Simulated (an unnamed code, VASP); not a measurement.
Zr in VASP and in the unnamed code

INCAR

```
ALGO     = Fast           # electronic algorithm
EDIFF    = 1E-6           # SCF threshold, eV
ENCUT    = 520            # plane-wave cutoff, eV
GGA      = PS             # functional
ISIF     = 2              # what is computed and relaxed
ISMEAR   = 0              # smearing method
LASPH    = T              # aspherical terms in the spheres
LCHARG   = F              # write CHGCAR
LREAL    = F              # projectors in reciprocal space
LWAVE    = F              # write WAVECAR
NBANDS   = 19             # bands
NELM     = 60             # most SCF steps
PREC     = Accurate       # precision mode
SIGMA    = 0.15           # smearing width, eV
```

File KPOINTS:

```
k-points
0
Gamma
  18 18 10
```

File POSCAR:

```
Zr
1.0
    3.2319982225      0.0000000000      0.0000000000
   -1.6159991112      2.9109522683      0.0000000000
    0.0000000000      0.0000000000      5.1470000000
Zr
2
Direct
    0.3333333333      0.6666666667      0.2500000000
    0.6666666667      0.3333333333      0.7500000000
```

Input for the unnamed code:

```yaml
crystal:
  lattice:
    - [3.2319982225, 0.0, 0.0]
    - [-1.6159991112, 2.9109522683, 0.0]
    - [0.0, 0.0, 5.147]
  atoms:
    - { symbol: Zr, position: [0.3333333333, 0.6666666667, 0.25] }
    - { symbol: Zr, position: [0.6666666667, 0.3333333333, 0.75] }
basis:
  ecutwfc: 420
kpoints:
  mp_grid: { grid: [18, 18, 10] }
hamiltonian:
  xc: pbesol
scf:
  occupations: { method: gaussian, width: 0.15 }
output:
  forces: true
  stress: true
  eigenvalues: true
```

Change from the starting cell: strain +0.0400 x Voigt [0, 1, 0, 0, 0, 0], atoms carried along.

Alike in both runs: task single point; functional PBEsol; k mesh 18 × 18 × 10; occupations gaussian, width 0.15 eV; no spin polarisation.

|  | VASP | unnamed code |
| --- | --- | --- |
| version | VASP 6.6.1 | unnamed code |
| potentials or method | VASP PAW PBE potentials, release 64 (Zr_sv) | scalar-relativistic, plane waves, PAW |
| plane-wave cutoff (eV) | 520 | 420 |
| valence electrons in the cell | 24 | 24 |

```csv
,VASP,unnamed code,unnamed code less VASP
gap on the k mesh at the Fermi level (eV),none,none,-
pressure (GPa),-6.4,-6.4,-0.04
"traceless stress, the component that is largest in VASP (GPa)",-2.12,-2.12,+0.006
rms of the force components (eV/Å),0.036,0.036,+0.0001
```

VASP's potentials were made for PBE, not for PBEsol. Atom by atom the forces differ by 0.000 eV/Å (rms over components). A gap of «none» marks a metal or a gap that the smearing closes.

Time and hardware:

- unnamed code: 9.8 s of wall time on 1 thread of an Intel Xeon 6975P-C (Granite Rapids), started by `dft run input.yaml --threads 1 --pin off --max-ram 2560MiB --backend cpu --events-out ev --progress --plain --runs-dir out`.

Each run was timed once on a shared host, so it is rough. A time includes anything else that the run computed. The unnamed code was a development build. These times show the scale of the cost.
